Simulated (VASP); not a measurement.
**Ti: single point with PBEsol**

Ti:

```xyz
2
Lattice="2.8990 0.0000 0.0000 -1.4495 2.5106 0.0000 0.0000 0.0000 4.5955" Properties=species:S:1:pos:R:3 pbc="T T T"
Ti    0.0000    1.6737    1.1489
Ti    1.4495    0.8369    3.4466
```

```json
{
 "Program": "VASP 6.6.1",
 "Task": "single point",
 "Functional": "PBEsol",
 "Potentials or basis": "VASP PAW PBE potentials, release 64 (Ti_sv)",
 "Cutoff": "500 eV",
 "k mesh": "13 × 13 × 7",
 "Occupations": "fermi-dirac, width 0.05 eV",
 "Spin": "no spin polarisation",
 "Dipole correction": "no",
 "Further INCAR settings": "ALGO = Normal; EDIFF = 1e-06; NBANDS = 19"
}
```

* Pressure: -0.3 GPa
* Band gap on the k mesh: zero (bands 12 and 13 overlap by 1.14 eV)

Levels at points of the mesh, in eV from the Fermi level:
| k point | band 10 | band 11 | band 12 | band 13 | band 14 | band 15 |
| --- | --- | --- | --- | --- | --- | --- |
| (0.00, 0.00, 0.00) | -2.80 | 0.79 | 0.79 | 0.87 | 0.91 | 1.31 |

It took 53 s on 1 thread of Intel Xeon 8481C, on a shared host, peak memory 0.18 GiB.

Caveat: the PAW data sets were made with another functional, which shifts forces and pressure a little.
